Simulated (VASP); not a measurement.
Here is a VASP 6.6.1 calculation.

INCAR

```
SYSTEM = TiSe2
PREC = Accurate
ENCUT = 500
EDIFF = 1E-6
ISMEAR = -1
SIGMA = 0.05
LREAL = .FALSE.
LASPH = .TRUE.
NELM = 120
ALGO = Normal
ISIF = 2
LWAVE = .FALSE.
LCHARG = .FALSE.
GGA = CA
NBANDS = 19
GGA_COMPAT = .FALSE.
```

Contents of KPOINTS:

```
Automatic mesh
0
G
  9 9 5
  0 0 0
```

Contents of POSCAR:

```
TiSe2
1.0
    3.4882103579      0.0000000000      0.0000000000
   -1.7441051790      3.0208787837      0.0000000000
    0.0000000000      0.0000000000      5.9228549177
Se Ti
2 1
Direct
    0.6666666667      0.3333333333      0.7448000000
    0.3333333333      0.6666666667      0.2552000000
    0.0000000000      0.0000000000      0.0000000000
```

Potentials or basis: VASP PAW LDA potentials, release 64 (Se, Ti_sv).

Run with:

```sh
$ cat potpaw_LDA.64/Se/POTCAR potpaw_LDA.64/Ti_sv/POTCAR > POTCAR
$ mpirun -np 1 vasp_std > vasp.out
```

(1) What does it give for the band gap on the k mesh?

(2) Predict the largest force.

(3) Estimate the pressure.

## Answers

(1) zero (bands 12 and 13 overlap by 0.65 eV).

(2) 0.166 eV/Å.

(3) -1.2 GPa.

The LDA single point behind this (3 atoms in its input) took 95 s of wall time on one MPI rank of Intel Xeon 8259CL. The host was shared with other jobs.
